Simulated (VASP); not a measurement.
# BN in VASP: notebook

The runs below take BN through single point, with LDA.

All numbers are computed with VASP 6.6.1; they aren't measurements. Logs are shortened: lines on timing, memory, paths and dates and some standing lists are left out, and cuts for length are marked.

### 1 The cell of the first run

The structure is hexagonal, space group P6_3mc (No. 186). The conventional cell has a = 2.523 Å, b = 2.523 Å, c = 4.174 Å, α = 90.00°, β = 90.00°, γ = 120.00°. B (site symmetry 3m) has 3 N at 1.46 Å within 1.9 Å. Within 1.9 Å of N (site symmetry 3m) lie 3 B at 1.46 Å.

### 2 Single point, LDA (atoms moved along the polar distortion)

INCAR

```
SYSTEM = BN
PREC = Accurate
ENCUT = 600
EDIFF = 1E-6
ISMEAR = 0
SIGMA = 0.01
LREAL = .FALSE.
LASPH = .TRUE.
NELM = 120
ALGO = Normal
ISIF = 2
LWAVE = .FALSE.
LCHARG = .FALSE.
GGA = CA
NBANDS = 16
GGA_COMPAT = .FALSE.
```

KPOINTS

```
regular mesh
0
G
  12 12 6
  0 0 0
```

POSCAR

```
BN
1.0
    2.5226838119      0.0000000000      0.0000000000
   -1.2613419059      2.1847082668      0.0000000000
    0.0000000000      0.0000000000      4.1743408214
B N
2 2
Direct
    0.3333333333      0.6666666667     -0.0567202833
    0.6666666667      0.3333333333      0.4432797167
    0.3333333333      0.6666666667      0.4307202833
    0.6666666667      0.3333333333      0.9307202833
```

Potentials or basis: VASP PAW LDA potentials, release 64 (B, N).

Command:

```bash
$ cat potpaw_LDA.64/B/POTCAR potpaw_LDA.64/N/POTCAR > POTCAR
$ mpirun -np 1 vasp_std > vasp.out
```

OUTCAR:

```text
SYSTEM = BN
   PREC = Accurate
   ENCUT = 600
   EDIFF = 1E-6
   ISMEAR = 0
   LREAL = .FALSE.
   LASPH = .TRUE.
   NELM = 120
   ISIF = 2
   GGA = CA

 ion  position               nearest neighbor table
   1  0.333  0.667  0.943-   4 1.46   4 1.46   4 1.46
   2  0.667  0.333  0.443-   3 1.46   3 1.46   3 1.46
   3  0.333  0.667  0.431-   2 1.46   2 1.46   2 1.46
   4  0.667  0.333  0.931-   1 1.46   1 1.46   1 1.46

  LATTYP: Found a hexagonal cell.
 ALAT       =     2.5226838119
 C/A-ratio  =     1.6547221660

  Lattice vectors:

 A1 = (   2.5226838119,   0.0000000000,   0.0000000000)
 A2 = (  -1.2613419059,   2.1847082668,   0.0000000000)
 A3 = (   0.0000000000,   0.0000000000,   4.1743408214)

Analysis of symmetry for initial positions (statically):
=====================================================================
 Subroutine PRICEL returns:
 Original cell was already a primitive cell.

 Routine SETGRP: Setting up the symmetry group for a
 hexagonal supercell.

 Subroutine GETGRP returns: Found 12 space group operations
 (whereof  6 operations were pure point group operations)
 out of a pool of 24 trial point group operations.

The static configuration has the point symmetry C_3v.
 The point group associated with its full space group is C_6v.

Analysis of symmetry for dynamics (positions and initial velocities):
=====================================================================
 Subroutine PRICEL returns:
 Original cell was already a primitive cell.

 Routine SETGRP: Setting up the symmetry group for a
 hexagonal supercell.

 Subroutine GETGRP returns: Found 12 space group operations
 (whereof  6 operations were pure point group operations)
 out of a pool of 24 trial point group operations.

The dynamic configuration has the point symmetry C_3v.
 The point group associated with its full space group is C_6v.

 Subroutine INISYM returns: Found 12 space group operations
 (whereof  6 operations are pure point group operations),
 and found     1 'primitive' translations

----------------------------------------------------------------------------------------

                                     Primitive cell

  volume of cell :      23.0062

  direct lattice vectors                    reciprocal lattice vectors
     2.522683812  0.000000000  0.000000000     0.396403226  0.228863509  0.000000000
    -1.261341906  2.184708267  0.000000000     0.000000000  0.457727018  0.000000000
     0.000000000  0.000000000  4.174340821     0.000000000  0.000000000  0.239558781

  length of vectors
     2.522683812  2.522683812  4.174340821     0.457727018  0.457727018  0.239558781

  position of ions in fractional coordinates (direct lattice)
     0.333333333  0.666666667  0.943279717
     0.666666667  0.333333333  0.443279717
     0.333333333  0.666666667  0.430720283
     0.666666667  0.333333333  0.930720283

  ion indices of the primitive-cell ions
   primitive index   ion index
                 1           1
                 2           2
                 3           3
                 4           4

----------------------------------------------------------------------------------------

 KPOINTS: regular mesh

Automatic generation of k-mesh.
 Grid dimensions read from file:
 generate k-points for:   12   12    6

 Generating k-lattice:

  Cartesian coordinates                     Fractional coordinates (reciprocal lattice)
     0.033033602  0.019071959  0.000000000     0.083333333 -0.000000000  0.000000000
     0.000000000  0.038143918  0.000000000     0.000000000  0.083333333  0.000000000
     0.000000000  0.000000000  0.039926464     0.000000000  0.000000000  0.166666667

  Length of vectors
     0.038143918  0.038143918  0.039926464

  Shift w.r.t. Gamma in fractional coordinates (k-lattice)
     0.000000000  0.000000000  0.000000000

 Subroutine IBZKPT returns following result:
 ===========================================

 Found     76 irreducible k-points:

 Following reciprocal coordinates:
            Coordinates               Weight
  0.000000  0.000000  0.000000      1.000000
  0.083333 -0.000000  0.000000      6.000000
  0.166667  0.000000  0.000000      6.000000
  0.250000 -0.000000  0.000000      6.000000
  0.333333 -0.000000  0.000000      6.000000
  0.416667  0.000000  0.000000      6.000000
[... 16 lines left out ...]
  0.250000 -0.000000  0.166667     12.000000
  0.333333 -0.000000  0.166667     12.000000
 [... further k-points ...]
   k-points           NKPTS =     76   k-points in BZ     NKDIM =     76   number of bands    NBANDS=     16
   number of dos      NEDOS =    301   number of ions     NIONS =      4
   total plane-waves  NPLWV =  14400
   dimension x,y,z NGX =    20 NGY =   20 NGZ =   36
   dimension x,y,z NGXF=    40 NGYF=   40 NGZF=   72
   ions per type =               2   2
   NGX,Y,Z   is equivalent  to a cutoff of  13.18, 13.18, 14.34 a.u.
   NGXF,Y,Z  is equivalent  to a cutoff of  26.36, 26.36, 28.67 a.u.
 SYSTEM =  BN
   PREC   = accura    normal or accurate (medium, high low for compatibility)
   ISTART =      0    job   : 0-new  1-cont  2-samecut
   ICHARG =      2    charge: 1-file 2-atom 10-const
   ISPIN  =      1    spin polarized calculation?
   LNONCOLLINEAR =      F non collinear calculations
   LSORBIT =      F    spin-orbit coupling
   LASPH  =      T    aspherical Exc in radial PAW
   ENCUT  =  600.0 eV  44.10 Ry    6.64 a.u.   5.04  5.04  8.34*2*pi/ulx,y,z
   NELM   =    120;   NELMIN=  2; NELMDL= -5     # of ELM steps
   EDIFF  = 0.1E-05   stopping-criterion for ELM
   LREAL  =      F    real-space projection
   EDIFFG = 0.1E-04   stopping-criterion for IOM
   NSW    =      0    number of steps for IOM
   IBRION =     -1    ionic relax: 0-MD 1-quasi-New 2-CG
   NFREE  =      0    steps in history (QN), initial steepest desc. (CG)
   ISIF   =      2    stress and relaxation
   ISYM   =      2    0-nonsym 1-usesym 2-fastsym
   POTIM  = 0.5000    time-step for ionic-motion
   TEBEG  =    0.0;   TEEND  =   0.0 temperature during run
   PSTRESS=    0.0 pullay stress
   NELECT =      16.0000    total number of electrons
   NUPDOWN=      -1.0000    fix difference up-down
   EMIN   =  10.00;   EMAX   =-10.00  energy-range for DOS
   EFERMI =   0.00;   METHOD = LEGACY
   ISMEAR =     0;   SIGMA  =   0.01  broadening in eV -4-tet -1-fermi 0-gaus
   EFERMI_NEDOS =   21; number of points for ismear=-14 and -15
   IALGO  =     38    algorithm
   IMIX   =      4    mixing-type and parameters
     AMIX     =   0.40;   BMIX     =  1.00
     AMIX_MAG =   1.60;   BMIX_MAG =  1.00
  volume/ion in A,a.u.               =       5.75        38.81
  Fermi-wavevector in a.u.,A,eV,Ry     =   1.450441  2.740936 28.623656  2.103779
  Thomas-Fermi vector in A             =   2.568053
   LORBIT       =      0    0 simple, 1 ext, 2 COOP (PROOUT), +10 PAW based schemes
   GGA     = CA    functional components
   LHFCALC =     F    Hartree Fock is set to
   AEXX    =    0.0000 exact exchange contribution
   IVDW    =     0    specifies the selected vdW correction
   LEPSILON=     F    determine dielectric tensor
   LRPA    =     F    only Hartree local field effects (RPA)
 non-spin polarized calculation
 Gauss-broadening in eV      SIGMA  =   0.01
  energy-cutoff  :      600.00
  volume of cell :       23.01
 maximum number of plane-waves:       779
   NGX = 11   NGY = 11   NGZ = 17

 number of electron      16.0000001 magnetization

 Free energy of the ion-electron system (eV)
  ---------------------------------------------------
  ext. energy  EPLUGINS =         0.00000000
  ---------------------------------------------------
  free energy    TOTEN  =       -36.87498851 eV

  energy without entropy =      -36.87498851  energy(sigma->0) =      -36.87498851

 E-fermi :   9.2196     XC(G=0): -13.1920

 val. band max:        9.1694783290   @ k =   0.0833   0.0833   0.0000
 cond. band min:      12.2106060144   @ k =   0.5000  -0.0000   0.3333
 fundamental gap:      3.0411276853
 Fermi energy:         9.2195517814

 k-point     1 :       0.0000    0.0000    0.0000
  band No.  band energies     occupation
      1     -12.7273      2.00000
      2      -8.2968      2.00000
      3      -2.7555      2.00000
      4       4.7699      2.00000
      5       4.7699      2.00000
      6       6.2491      2.00000
[... 8 lines left out ...]
     15      19.1907      0.00000
     16      22.7701      0.00000

 k-point     2 :       0.0833   -0.0000    0.0000
  band No.  band energies     occupation
      1     -12.5781      2.00000
      2      -8.1940      2.00000
      3      -2.5728      2.00000
      4       4.1517      2.00000
      5       4.4731      2.00000
      6       5.7687      2.00000
[... 8 lines left out ...]
     15      19.7464      0.00000
     16      22.4927      0.00000

 k-point     3 :       0.1667    0.0000    0.0000
  band No.  band energies     occupation
      1     -12.1348      2.00000
      2      -7.9001      2.00000
      3      -2.0310      2.00000
      4       2.6253      2.00000
      5       3.7718      2.00000
      6       4.5298      2.00000
[... 8 lines left out ...]
     15      21.2495      0.00000
     16      21.7222      0.00000

 k-point     4 :       0.2500   -0.0000    0.0000
  band No.  band energies     occupation
      1     -11.4129      2.00000
      2      -7.4734      2.00000
      3      -1.1512      2.00000
      4       0.7733      2.00000
      5       2.9190      2.00000
      6       2.9839      2.00000
[... 8 lines left out ...]
     15      21.9360      0.00000
     16      23.3481      0.00000
[... 324 lines left out ...]
 k-point    22 :       0.1667    0.0000    0.1667
  band No.  band energies     occupation
      1     -11.9634      2.00000
      2      -8.4639      2.00000
      3      -1.1666      2.00000
      4       2.7648      2.00000
      5       3.8727      2.00000
      6       4.3184      2.00000
[... 8 lines left out ...]
     15      21.0463      0.00000
     16      22.0194      0.00000

 k-point    23 :       0.2500   -0.0000    0.1667
  band No.  band energies     occupation
      1     -11.2472      2.00000
      2      -7.9630      2.00000
      3      -0.5410      2.00000
      4       1.0998      2.00000
      5       2.6512      2.00000
      6       3.0907      2.00000
[... 8 lines left out ...]
     15      22.5364      0.00000
     16      23.1545      0.00000

 k-point    24 :       0.3333   -0.0000    0.1667
  band No.  band energies     occupation
      1     -10.2949      2.00000
      2      -7.4374      2.00000
      3      -1.1600      2.00000
      4       0.9019      2.00000
      5       1.1199      2.00000
      6       2.4313      2.00000
[... 8 lines left out ...]
     15      24.0342      0.00000
     16      25.2019      0.00000

 [... further k-points ...]

------------------------ aborting loop because EDIFF is reached ----------------------------------------

  FORCE on cell =-STRESS in cart. coord.  units (eV):
  Direction    XX          YY          ZZ          XY          YZ          ZX
  --------------------------------------------------------------------------------------
  -------------------------------------------------------------------------------------
  Total        1.3126339      1.3126339     10.0341893      0.0000000      0.0000000      0.0000000
  in kB       91.4134329     91.4134329    698.7932370      0.0000000      0.0000000      0.0000000
  external PRESSURE =     293.8733676 kB  Pullay stress =       0.0000000 kB

 VOLUME and BASIS-vectors are now :
 -----------------------------------------------------------------------------
  energy-cutoff  :      600.00
  volume of cell :       23.01
      direct lattice vectors                 reciprocal lattice vectors
     2.522683812  0.000000000  0.000000000     0.396403226  0.228863509  0.000000000
    -1.261341906  2.184708267  0.000000000     0.000000000  0.457727018  0.000000000
     0.000000000  0.000000000  4.174340821     0.000000000  0.000000000  0.239558781

 POSITION                                       TOTAL-FORCE (eV/Angst)
 -----------------------------------------------------------------------------------
     -0.00000      1.45647      3.93757        -0.000000      0.000000      0.816342
      1.26134      0.72824      1.85040         0.000000     -0.000000      0.816342
     -0.00000      1.45647      1.79797         0.000000     -0.000000     -0.816342
      1.26134      0.72824      3.88514        -0.000000      0.000000     -0.816342
 -----------------------------------------------------------------------------------
    total drift:                               -0.000000     -0.000000     -0.000235

  FREE ENERGIE OF THE ION-ELECTRON SYSTEM (eV)
  ---------------------------------------------------
  free  energy   TOTEN  =       -36.8749885130 eV

  energy  without entropy=      -36.8749885130  energy(sigma->0) =      -36.87498851
```

Wall time 40 s (1 thread of Intel Xeon 8259CL, shared host); peak memory 0.14 GiB.

Results:

```
Free energy            : -36.8750 eV
Pressure               : 29.4 GPa
Largest force          : 0.816 eV/Å
Band gap on the k mesh : 3.04 eV (least direct gap 4.81 eV)
```

Forces on the atoms (eV/Å):
```
B    0.000  0.000  0.816
B    0.000  0.000  0.816
N    0.000  0.000 -0.816
N    0.000  0.000 -0.816
```

Levels at points of the mesh, in eV from the valence-band top:
```csv
k point,band 4,band 5,band 6,band 7,band 8,band 9,band 10,band 11,band 12,band 13
"(0.00, 0.00, 0.00)",-4.40,-4.40,-2.92,-2.92,-0.07,7.68,7.68,8.65,8.82,9.74
"(0.50, 0.00, 0.00)",-10.17,-7.43,-7.12,-5.44,-3.48,5.41,5.50,9.16,9.64,13.26
"(0.00, 0.00, 0.50)",-6.19,-3.70,-3.70,-3.70,-3.70,8.51,8.51,8.64,8.64,8.64
"(0.50, 0.00, 0.50)",-11.82,-6.52,-6.52,-2.62,-2.62,3.34,3.34,7.49,7.49,15.97
```

Caveat: the cell differs from its parent crystal (atoms moved along the polar distortion); the stress differs along the axes, from 9 to 70 GPa.

### 3 Single point, LDA (atoms moved along the polar distortion)

INCAR

```
PREC     = Accurate       # precision mode
ENCUT    = 600            # plane-wave cutoff, eV
EDIFF    = 1E-6           # SCF threshold, eV
ISMEAR   = 0              # smearing method
SIGMA    = 0.01           # smearing width, eV
LREAL    = F              # projectors in reciprocal space
LASPH    = T              # aspherical terms in the spheres
NELM     = 120            # most SCF steps
ALGO     = Normal         # electronic algorithm
ISIF     = 2              # what is computed and relaxed
LWAVE    = F              # write WAVECAR
LCHARG   = T              # write CHGCAR
LELF     = T              # ELF
LVHAR    = T            
NBANDS   = 16             # bands
GGA_COMPAT= F
```

KPOINTS

```
regular mesh
0
Gamma
  12 12 6
```

POSCAR

```
BN
1.0
    2.5226838119      0.0000000000      0.0000000000
   -1.2613419059      2.1847082668      0.0000000000
    0.0000000000      0.0000000000      4.1743408214
B N
2 2
Direct
    0.3333333333      0.6666666667     -0.0630000000
    0.6666666667      0.3333333333      0.4370000000
    0.3333333333      0.6666666667      0.4370000000
    0.6666666667      0.3333333333      0.9370000000
```

Potentials or basis: VASP PAW LDA potentials, release 64 (B, N).

Command:

```bash
$ cat potpaw_LDA.64/B/POTCAR potpaw_LDA.64/N/POTCAR > POTCAR
$ mpirun -np 1 vasp_std > vasp.out
```

Run time: 45 s. Hardware: 1 thread of Intel Xeon 8259CL, shared host; peak memory 0.14 GiB.

Results (log left out):

- Free energy: -36.8318 eV
- Pressure: 30.0 GPa
- Band gap on the k mesh: 2.99 eV (least direct gap 4.65 eV)

Stress tensor (GPa, compression positive):
```
 9.07  0.00  0.00
 0.00  9.07  0.00
 0.00  0.00 71.96
```

Levels at points of the mesh, in eV from the valence-band top:
```
           k point  band 5  band 6  band 7  band 8  band 9  band 10  band 11  band 12
(0.00, 0.00, 0.00)   -4.41   -2.94   -2.94   -0.08    7.68     7.68     8.83     8.86
(0.50, 0.00, 0.00)   -7.44   -7.10   -5.46   -3.45    5.41     5.47     9.11     9.63
(0.00, 0.00, 0.50)   -3.71   -3.71   -3.71   -3.71    8.52     8.52     8.64     8.64
(0.50, 0.00, 0.50)   -6.54   -6.54   -2.58   -2.58    3.30     3.30     7.48     7.48
```

Caveat: the cell differs from its parent crystal (atoms moved along the polar distortion); the stress differs along the axes, from 9 to 72 GPa.
